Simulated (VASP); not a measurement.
# In3GaSbN (Cmmm) in VASP: further runs, part 2 of 3

VASP 6.6.1. The steps go on from the part before.

### 3 Single point, PBE

This run uses another cell than the first one, of 27.02 Å³/atom.

INCAR

```
SYSTEM = In3GaSbN
PREC     = Accurate       ! precision mode
ENCUT    = 520            ! plane-wave cutoff, eV
EDIFF    = 1E-6           ! SCF threshold, eV
ISMEAR   = 0              ! smearing method
SIGMA    = 0.1            ! smearing width, eV
LREAL    = .FALSE.        ! projectors in reciprocal space
LASPH    = .TRUE.         ! aspherical terms in the spheres
NELM     = 60             ! most SCF steps
ALGO     = Normal         ! electronic algorithm
ISIF     = 2              ! what is computed and relaxed
LWAVE    = .FALSE.        ! write WAVECAR
LCHARG   = .TRUE.         ! write CHGCAR
GGA      = PE             ! functional
LELF     = .TRUE.         ! ELF
LVHAR    = .TRUE.       
NBANDS   = 40             ! bands
```

KPOINTS

```
Automatic mesh
0
G
  4 4 4
  0 0 0
```

POSCAR

```
In3GaSbN
1.0
    2.6966828513     -5.3422292752      0.0000000000
    2.6966828513      5.3422292752      0.0000000000
    0.0000000000      0.0000000000      5.6274501798
In Ga Sb N
3 1 1 1
Direct
    0.2011385001      0.7988614999      0.5000000000
    0.7988614999      0.2011385001      0.5000000000
    0.0000000000      0.0000000000      0.0000000000
    0.5000000000      0.5000000000      0.0000000000
    0.5000000000      0.5000000000      0.5000000000
    0.0000000000      0.0000000000      0.5000000000
```

Potentials or basis: VASP PAW PBE potentials, release 64 (In_d, Ga_d, Sb, N).

Run with:

```console
$ cat potpaw_PBE.64/In_d/POTCAR potpaw_PBE.64/Ga_d/POTCAR potpaw_PBE.64/Sb/POTCAR potpaw_PBE.64/N/POTCAR > POTCAR
$ mpirun -np 1 vasp_std > vasp.out
```

OUTCAR:

```text
SYSTEM = In3GaSbN
   PREC = Accurate
   ENCUT = 520
   EDIFF = 1E-6
   ISMEAR = 0
   LREAL = .FALSE.
   LASPH = .TRUE.
   NELM = 60
   ISIF = 2
   GGA = PE

 ion  position               nearest neighbor table
   1  0.201  0.799  0.500-   6 2.15   2 2.89   2 2.89   5 3.19   5 3.45   5 3.45   3 3.54   3 3.54

   2  0.799  0.201  0.500-   6 2.15   1 2.89   1 2.89   5 3.19   5 3.45   5 3.45   3 3.54   3 3.54

   3  0.000  0.000  0.000-   4 2.70   4 2.70   6 2.81   6 2.81   1 3.54   2 3.54   1 3.54   2 3.54
                             5 3.90   5 3.90   5 3.90   5 3.90
   4  0.500  0.500  0.000-   3 2.70   3 2.70   5 2.81   5 2.81
   5  0.500  0.500  0.500-   6 2.70   6 2.70   4 2.81   4 2.81   1 3.19   2 3.19   1 3.45   1 3.45
                             2 3.45   2 3.45   3 3.90   3 3.90   3 3.90   3 3.90
   6  0.000  0.000  0.500-   1 2.15   2 2.15   5 2.70   5 2.70   3 2.81   3 2.81

  LATTYP: Found a base centered orthorhombic cell.
 ALAT       =     5.3933657026
 B/A-ratio  =     1.9810372854
 C/A-ratio  =     1.0434023002

  Lattice vectors:

 A1 = (   2.6966828513,  -5.3422292752,   0.0000000000)
 A2 = (   2.6966828513,   5.3422292752,   0.0000000000)
 A3 = (   0.0000000000,   0.0000000000,   5.6274501798)

Analysis of symmetry for initial positions (statically):
=====================================================================
 Subroutine PRICEL returns:
 Original cell was already a primitive cell.

 Routine SETGRP: Setting up the symmetry group for a
 base centered orthorhombic supercell.

 Subroutine GETGRP returns: Found  8 space group operations
 (whereof  8 operations were pure point group operations)
 out of a pool of  8 trial point group operations.

The static configuration has the point symmetry D_2h.

Analysis of symmetry for dynamics (positions and initial velocities):
=====================================================================
 Subroutine PRICEL returns:
 Original cell was already a primitive cell.

 Routine SETGRP: Setting up the symmetry group for a
 base centered orthorhombic supercell.

 Subroutine GETGRP returns: Found  8 space group operations
 (whereof  8 operations were pure point group operations)
 out of a pool of  8 trial point group operations.

The dynamic configuration has the point symmetry D_2h.

 Subroutine INISYM returns: Found  8 space group operations
 (whereof  8 operations are pure point group operations),
 and found     1 'primitive' translations

----------------------------------------------------------------------------------------

                                     Primitive cell

  volume of cell :     162.1414

  direct lattice vectors                    reciprocal lattice vectors
     2.696682851 -5.342229275  0.000000000     0.185412979 -0.093593886  0.000000000
     2.696682851  5.342229275  0.000000000     0.185412979  0.093593886  0.000000000
     0.000000000  0.000000000  5.627450180     0.000000000  0.000000000  0.177700374

  length of vectors
     5.984272055  5.984272055  5.627450180     0.207696385  0.207696385  0.177700374

  position of ions in fractional coordinates (direct lattice)
     0.201138500  0.798861500  0.500000000
     0.798861500  0.201138500  0.500000000
     0.000000000  0.000000000  0.000000000
     0.500000000  0.500000000  0.000000000
     0.500000000  0.500000000  0.500000000
[... 41 lines left out ...]
  0.500000  0.000000  0.000000      2.000000
  0.250000  0.250000  0.000000      2.000000
  0.500000  0.250000  0.000000      4.000000
 -0.250000  0.250000  0.000000      2.000000
[... 13 lines left out ...]
 -0.250000  0.250000  0.500000      2.000000
  0.500000  0.500000  0.500000      1.000000
   k-points           NKPTS =     21   k-points in BZ     NKDIM =     21   number of bands    NBANDS=     40
   number of dos      NEDOS =    301   number of ions     NIONS =      6
   total plane-waves  NPLWV =  96768
   dimension x,y,z NGX =    48 NGY =   48 NGZ =   42
   dimension x,y,z NGXF=    96 NGYF=   96 NGZF=   84
   ions per type =               3   1   1   1
   NGX,Y,Z   is equivalent  to a cutoff of  13.33, 13.33, 12.41 a.u.
   NGXF,Y,Z  is equivalent  to a cutoff of  26.67, 26.67, 24.82 a.u.
 SYSTEM =  In3GaSbN
   PREC   = accura    normal or accurate (medium, high low for compatibility)
   ISTART =      0    job   : 0-new  1-cont  2-samecut
   ICHARG =      2    charge: 1-file 2-atom 10-const
   ISPIN  =      1    spin polarized calculation?
   LNONCOLLINEAR =      F non collinear calculations
   LSORBIT =      F    spin-orbit coupling
   LASPH  =      T    aspherical Exc in radial PAW
   ENCUT  =  520.0 eV  38.22 Ry    6.18 a.u.  11.13 11.13 10.46*2*pi/ulx,y,z
   NELM   =     60;   NELMIN=  2; NELMDL= -5     # of ELM steps
   EDIFF  = 0.1E-05   stopping-criterion for ELM
   LREAL  =      F    real-space projection
   EDIFFG = 0.1E-04   stopping-criterion for IOM
   NSW    =      0    number of steps for IOM
   IBRION =     -1    ionic relax: 0-MD 1-quasi-New 2-CG
   NFREE  =      0    steps in history (QN), initial steepest desc. (CG)
   ISIF   =      2    stress and relaxation
   ISYM   =      2    0-nonsym 1-usesym 2-fastsym
   POTIM  = 0.5000    time-step for ionic-motion
   TEBEG  =    0.0;   TEEND  =   0.0 temperature during run
   PSTRESS=    0.0 pullay stress
   NELECT =      62.0000    total number of electrons
   NUPDOWN=      -1.0000    fix difference up-down
   EMIN   =  10.00;   EMAX   =-10.00  energy-range for DOS
   EFERMI =   0.00;   METHOD = LEGACY
   ISMEAR =     0;   SIGMA  =   0.10  broadening in eV -4-tet -1-fermi 0-gaus
   EFERMI_NEDOS =   21; number of points for ismear=-14 and -15
   IALGO  =     38    algorithm
   IMIX   =      4    mixing-type and parameters
     AMIX     =   0.40;   BMIX     =  1.00
     AMIX_MAG =   1.60;   BMIX_MAG =  1.00
  volume/ion in A,a.u.               =      27.02       182.36
  Fermi-wavevector in a.u.,A,eV,Ry     =   1.188249  2.245465 19.210544  1.411935
  Thomas-Fermi vector in A             =   2.324382
   LORBIT       =      0    0 simple, 1 ext, 2 COOP (PROOUT), +10 PAW based schemes
   GGA     = PE    functional components
   LHFCALC =     F    Hartree Fock is set to
   AEXX    =    0.0000 exact exchange contribution
   IVDW    =     0    specifies the selected vdW correction
   LEPSILON=     F    determine dielectric tensor
   LRPA    =     F    only Hartree local field effects (RPA)
 non-spin polarized calculation
 Gauss-broadening in eV      SIGMA  =   0.10
  energy-cutoff  :      520.00
  volume of cell :      162.14
 maximum number of plane-waves:      4394
 NGX is ok and might be reduce to    48

 number of electron      62.0000009 magnetization

 Free energy of the ion-electron system (eV)
  ---------------------------------------------------
  ext. energy  EPLUGINS =         0.00000000
  ---------------------------------------------------
  free energy    TOTEN  =       -20.01527149 eV

  energy without entropy =      -19.99998161  energy(sigma->0) =      -20.00762655

 E-fermi :   5.1680     XC(G=0):  -9.2273

 val. band max:        5.1310975098   @ k =   0.5000   0.2500   0.0000
 cond. band min:       5.2100891758   @ k =   0.5000   0.0000   0.2500
 fundamental gap:      0.0789916659
 Fermi energy:         5.1680237826

 k-point     1 :       0.0000    0.0000    0.0000
  band No.  band energies     occupation
      1     -10.3949      2.00000
      2      -9.9488      2.00000
      3      -9.8184      2.00000
      4      -9.7675      2.00000
      5      -9.7640      2.00000
      6      -9.7423      2.00000
[... 892 lines left out ...]
     39       9.7539      0.00000
     40       9.8217      0.00000

------------------------ aborting loop because EDIFF is reached ----------------------------------------

  FORCE on cell =-STRESS in cart. coord.  units (eV):
  Direction    XX          YY          ZZ          XY          YZ          ZX
  --------------------------------------------------------------------------------------
  -------------------------------------------------------------------------------------
  Total        0.1481374      0.0998244     -0.0755369      0.0000000      0.0000000      0.0000000
  in kB        1.4637986      0.9864004     -0.7464065      0.0000000      0.0000000      0.0000000
  external PRESSURE =       0.5679308 kB  Pullay stress =       0.0000000 kB

 VOLUME and BASIS-vectors are now :
 -----------------------------------------------------------------------------
  energy-cutoff  :      520.00
  volume of cell :      162.14
      direct lattice vectors                 reciprocal lattice vectors
     2.696682851 -5.342229275  0.000000000     0.185412979 -0.093593886  0.000000000
     2.696682851  5.342229275  0.000000000     0.185412979  0.093593886  0.000000000
     0.000000000  0.000000000  5.627450180     0.000000000  0.000000000  0.177700374

 POSITION                                       TOTAL-FORCE (eV/Angst)
 -----------------------------------------------------------------------------------
      2.69668      3.19317      2.81373         0.000000     -0.020856     -0.000000
      2.69668     -3.19317      2.81373         0.000000      0.020856      0.000000
      0.00000      0.00000      0.00000         0.000000      0.000000      0.000000
      2.69668      0.00000      0.00000         0.000000      0.000000      0.000000
      2.69668      0.00000      2.81373        -0.000000      0.000000      0.000000
      0.00000      0.00000      2.81373         0.000000      0.000000      0.000000
 -----------------------------------------------------------------------------------
    total drift:                                0.000000     -0.000000      0.000000

  FREE ENERGIE OF THE ION-ELECTRON SYSTEM (eV)
  ---------------------------------------------------
  free  energy   TOTEN  =       -20.0152714898 eV

  energy  without entropy=      -19.9999816117  energy(sigma->0) =      -20.00762655
```

Run time: 2.7 min. Hardware: 1 thread of Intel Xeon Platinum 8488C (Sapphire Rapids), shared host; peak memory 0.38 GiB.

What came out:

```yaml
Free_energy: -20.0153 eV
Pressure: 0.1 GPa
Largest_force: 0.021 eV/Å
Band_gap_on_the_k_mesh: zero (bands 31 and 32 overlap by 1.18 eV)
```

Forces on the atoms (eV/Å):
```
In   0.000 -0.021  0.000
In   0.000  0.021  0.000
In   0.000  0.000  0.000
Ga   0.000  0.000  0.000
Sb   0.000  0.000  0.000
N    0.000  0.000  0.000
```

Caveat: spin-orbit coupling is left out, which moves the levels of the heavy elements.

### 4 Relaxation of cell and atoms, PBE

INCAR

```
SYSTEM = In3GaSbN
  PREC = Accurate
  ENCUT = 600
  EDIFF = 1E-6
  ISMEAR = 0
  SIGMA = 0.1
  LREAL = .False.
  LASPH = .True.
  NELM = 60
  ALGO = Normal
  ISIF = 3
  LWAVE = .False.
  LCHARG = .False.
  GGA = PE
  IBRION = 2
  NSW = 90
  EDIFFG = -0.04
```

KPOINTS

```
regular mesh
0
Gamma
  4 4 4
  0 0 0
```

POSCAR

```
In3GaSbN
1.0
    3.0839212800     -3.8843530100      0.0000000000
    3.0839212800      3.8843530100      0.0000000000
    0.0000000000      0.0000000000      6.1875521100
In Ga Sb N
3 1 1 1
Direct
    0.2407268600      0.7592731400      0.5000000000
    0.7592731400      0.2407268600      0.5000000000
    0.0000000000      0.0000000000      0.0000000000
    0.5000000000      0.5000000000      0.0000000000
    0.5000000000      0.5000000000      0.5000000000
    0.0000000000      0.0000000000      0.5000000000
```

Run with:

```console
$ cat potpaw_PBE.64/In_d/POTCAR potpaw_PBE.64/Ga_d/POTCAR potpaw_PBE.64/Sb/POTCAR potpaw_PBE.64/N/POTCAR > POTCAR
$ mpirun -np 1 vasp_std > vasp.out
```

Run time: 37 min. Hardware: 1 thread of Intel Xeon Platinum 8488C (Sapphire Rapids), shared host; peak memory 0.37 GiB.

The run converged. Its results:

```yaml
Free_energy: -19.9728 eV
Relaxed_volume: 26.80 Å³/atom
Relaxed_cell: a = 5.921 Å, b = 5.921 Å, c = 5.637 Å, α = 90.00°, β = 90.00°, γ = 125.54°
Space_group_after_relaxing_to_0.1_Å: Cmmm (No. 65)
Pressure_after_relaxing: 0.0 GPa
Largest_force_after_relaxing: 0.038 eV/Å
Band_gap_on_the_k_mesh: zero (bands 31 and 32 overlap by 1.17 eV)
```

Forces on the atoms (eV/Å):
```
In   0.000 -0.038  0.000
In   0.000  0.038  0.000
In   0.000  0.000  0.000
Ga   0.000  0.000  0.000
Sb   0.000  0.000  0.000
N    0.000  0.000  0.000
```

Stress tensor (GPa, compression positive):
```
 0.19  0.00  0.00
 0.00 -0.15  0.00
 0.00  0.00 -0.10
```

Final structure:
```cif
data_structure
_symmetry_space_group_name_H-M 'P 1'
_symmetry_Int_Tables_number 1
_cell_length_a 5.9209
_cell_length_b 5.9209
_cell_length_c 5.6371
_cell_angle_alpha 90.000
_cell_angle_beta 90.000
_cell_angle_gamma 125.543
_cell_volume 160.80
loop_
_atom_site_label
_atom_site_type_symbol
_atom_site_fract_x
_atom_site_fract_y
_atom_site_fract_z
_atom_site_occupancy
In1 In 0.20262 0.79738 0.50000 1
In2 In 0.79738 0.20262 0.50000 1
In3 In 0.00000 0.00000 0.00000 1
Ga1 Ga 0.50000 0.50000 0.00000 1
Sb1 Sb 0.50000 0.50000 0.50000 1
N1 N 0.00000 0.00000 0.50000 1
```

Levels at points of the mesh, in eV from the Fermi level:
| k point | band 29 | band 30 | band 31 | band 32 | band 33 | band 34 |
| --- | --- | --- | --- | --- | --- | --- |
| (0.00, 0.00, 0.00) | -1.74 | -1.29 | -0.93 | -0.79 | 0.67 | 1.41 |
| (0.50, 0.00, 0.00) | -1.95 | -1.47 | -0.78 | 0.56 | 1.51 | 1.62 |
| (0.50, 0.50, 0.00) | -1.60 | -0.89 | -0.18 | -0.18 | 0.20 | 0.24 |
| (0.00, 0.00, 0.50) | -1.41 | -1.19 | -0.67 | -0.13 | 0.37 | 1.46 |
| (0.50, 0.00, 0.50) | -1.19 | -0.82 | -0.66 | -0.14 | 0.73 | 1.37 |
| (0.50, 0.50, 0.50) | -1.54 | -0.68 | -0.56 | 0.21 | 1.26 | 2.04 |

Caveat: a cell axis changed by over 15 % at a fixed basis, so the end point is rough; spin-orbit coupling is left out, which moves the levels of the heavy elements.

### 5 Single point, PBE

This run uses another cell than the first one, of 29.62 Å³/atom.

INCAR

```
  PREC = Accurate
  ENCUT = 520
  EDIFF = 1E-6
  ISMEAR = 0
  SIGMA = 0.1
  LREAL = F
  LASPH = T
  NELM = 100
  ALGO = Normal
  ISIF = 2
  LWAVE = F
  LCHARG = T
  GGA = PE
  LELF = T
  LVHAR = T
  NBANDS = 40
```

KPOINTS

```
Automatic mesh
0
Gamma
  8 8 8
```

POSCAR

```
In3GaSbN
1.0
    2.6030353906     -6.2618482950      0.0000000000
    2.6030353906      6.2618482950      0.0000000000
    0.0000000000      0.0000000000      5.4510047245
In Ga Sb N
3 1 1 1
Direct
    0.1757725790      0.8242274210      0.5000000000
    0.8242274210      0.1757725790      0.5000000000
    0.0000000000      0.0000000000      0.0000000000
    0.5000000000      0.5000000000      0.0000000000
    0.5000000000      0.5000000000      0.5000000000
    0.0000000000      0.0000000000      0.5000000000
```

Potentials or basis: VASP PAW PBE potentials, release 64 (In_d, Ga_d, Sb, N).

Run with:

```console
$ cat potpaw_PBE.64/In_d/POTCAR potpaw_PBE.64/Ga_d/POTCAR potpaw_PBE.64/Sb/POTCAR potpaw_PBE.64/N/POTCAR > POTCAR
$ mpirun -np 1 vasp_std > vasp.out
```

OUTCAR:

```text
PREC = Accurate
   ENCUT = 520
   EDIFF = 1E-6
   ISMEAR = 0
   LREAL = F
   LASPH = T
   NELM = 100
   ISIF = 2
   GGA = PE

 ion  position               nearest neighbor table
   1  0.176  0.824  0.500-   6 2.20   2 3.20   2 3.20   5 3.41   5 3.41   3 3.50   3 3.50
   2  0.824  0.176  0.500-   6 2.20   1 3.20   1 3.20   5 3.41   5 3.41   3 3.50   3 3.50
   3  0.000  0.000  0.000-   4 2.60   4 2.60   6 2.73   6 2.73   1 3.50   2 3.50   1 3.50   2 3.50
                             5 3.77   5 3.77   5 3.77   5 3.77
   4  0.500  0.500  0.000-   3 2.60   3 2.60   5 2.73   5 2.73
   5  0.500  0.500  0.500-   6 2.60   6 2.60   4 2.73   4 2.73   1 3.41   1 3.41   2 3.41   2 3.41
                             3 3.77   3 3.77   3 3.77   3 3.77
   6  0.000  0.000  0.500-   1 2.20   2 2.20   5 2.60   5 2.60   3 2.73   3 2.73

  LATTYP: Found a base centered orthorhombic cell.
 ALAT       =     5.2060707812
 B/A-ratio  =     2.4055947597
 C/A-ratio  =     1.0470477551

  Lattice vectors:

 A1 = (   2.6030353906,  -6.2618482950,   0.0000000000)
 A2 = (   2.6030353906,   6.2618482950,   0.0000000000)
 A3 = (   0.0000000000,   0.0000000000,   5.4510047245)

Analysis of symmetry for initial positions (statically):
[... 180 lines left out ...]

 E-fermi :   4.1412     XC(G=0):  -8.7091

 val. band max:        4.1400871711   @ k =   0.0000   0.0000   0.5000
 cond. band min:       4.1447161942   @ k =   0.5000   0.3750   0.3750
 fundamental gap:      0.0046290231
 Fermi energy:         4.1412408184

 k-point     1 :       0.0000    0.0000    0.0000
  band No.  band energies     occupation
      1     -11.0171      2.00000
      2     -10.9136      2.00000
      3     -10.6709      2.00000
      4     -10.6458      2.00000
      5     -10.6368      2.00000
      6     -10.6112      2.00000
[... 1021 lines left out ...]
     39       8.9588      0.00000
     40       9.3040      0.00000

 [... further k-points ...]
[... 5 lines left out ...]
  --------------------------------------------------------------------------------------
  -------------------------------------------------------------------------------------
  Total       -0.0394630      0.1191681      0.0733524     -0.0000000      0.0000000      0.0000000
  in kB       -0.3558050      1.0744380      0.6613566     -0.0000000      0.0000000      0.0000000
  external PRESSURE =       0.4599965 kB  Pullay stress =       0.0000000 kB

 VOLUME and BASIS-vectors are now :
 -----------------------------------------------------------------------------
  energy-cutoff  :      520.00
  volume of cell :      177.70
      direct lattice vectors                 reciprocal lattice vectors
     2.603035391 -6.261848295  0.000000000     0.192083443 -0.079848629  0.000000000
     2.603035391  6.261848295  0.000000000     0.192083443  0.079848629  0.000000000
     0.000000000  0.000000000  5.451004724     0.000000000  0.000000000  0.183452419

 POSITION                                       TOTAL-FORCE (eV/Angst)
 -----------------------------------------------------------------------------------
      2.60304      4.06053      2.72550        -0.000000     -0.023373      0.000000
      2.60304     -4.06053      2.72550        -0.000000      0.023373     -0.000000
      0.00000      0.00000      0.00000        -0.000000     -0.000000     -0.000000
      2.60304      0.00000      0.00000        -0.000000     -0.000000     -0.000000
      2.60304      0.00000      2.72550         0.000000      0.000000     -0.000000
      0.00000      0.00000      2.72550        -0.000000     -0.000000     -0.000000
 -----------------------------------------------------------------------------------
    total drift:                                0.000000     -0.000000      0.000000

  FREE ENERGIE OF THE ION-ELECTRON SYSTEM (eV)
  ---------------------------------------------------
  free  energy   TOTEN  =       -20.0642586873 eV

  energy  without entropy=      -20.0560076272  energy(sigma->0) =      -20.06013316
```

OSZICAR:

```text
N       E                     dE             d eps       ncg     rms          rms(c)
DAV:   1     0.604005121131E+03    0.60401E+03   -0.28359E+04  8528   0.191E+03
DAV:   2     0.711415628982E+02   -0.53286E+03   -0.51523E+03  8584   0.513E+02
DAV:   3    -0.168856866100E+02   -0.88027E+02   -0.84459E+02 10632   0.198E+02
[... 12 lines left out ...]
DAV:  16    -0.200643098083E+02   -0.10839E-04   -0.81790E-05 11312   0.954E-02    0.107E-01
DAV:  17    -0.200642833088E+02    0.26500E-04   -0.18725E-05 11336   0.378E-02    0.792E-02
DAV:  18    -0.200642574101E+02    0.25899E-04   -0.87500E-05 10584   0.482E-02    0.148E-02
DAV:  19    -0.200642584317E+02   -0.10216E-05   -0.99848E-06 11192   0.234E-02    0.304E-02
DAV:  20    -0.200642586873E+02   -0.25565E-06   -0.99819E-07  7056   0.898E-03
   1 F= -.20064259E+02 E0= -.20060133E+02  d E =-.825106E-02
```

Run time: 17 min. Hardware: 1 thread of Intel Xeon Platinum 8488C (Sapphire Rapids), shared host; peak memory 0.83 GiB.

Results:

* Free energy: -20.0643 eV
* Pressure: 0.0 GPa
* Largest force: 0.023 eV/Å
* Band gap on the k mesh: zero (bands 31 and 32 overlap by 0.94 eV)

Forces on the atoms (eV/Å):
```
In   0.000 -0.023  0.000
In   0.000  0.023  0.000
In   0.000  0.000  0.000
Ga   0.000  0.000  0.000
Sb   0.000  0.000  0.000
N    0.000  0.000  0.000
```

Stress tensor (GPa, compression positive):
```
-0.04  0.00  0.00
 0.00  0.11  0.00
 0.00  0.00  0.07
```

Caveat: spin-orbit coupling is left out, which moves the levels of the heavy elements.

[end of part 2 of 3]

The gap in the log of VASP goes by the Fermi energy; the results here count the filled bands.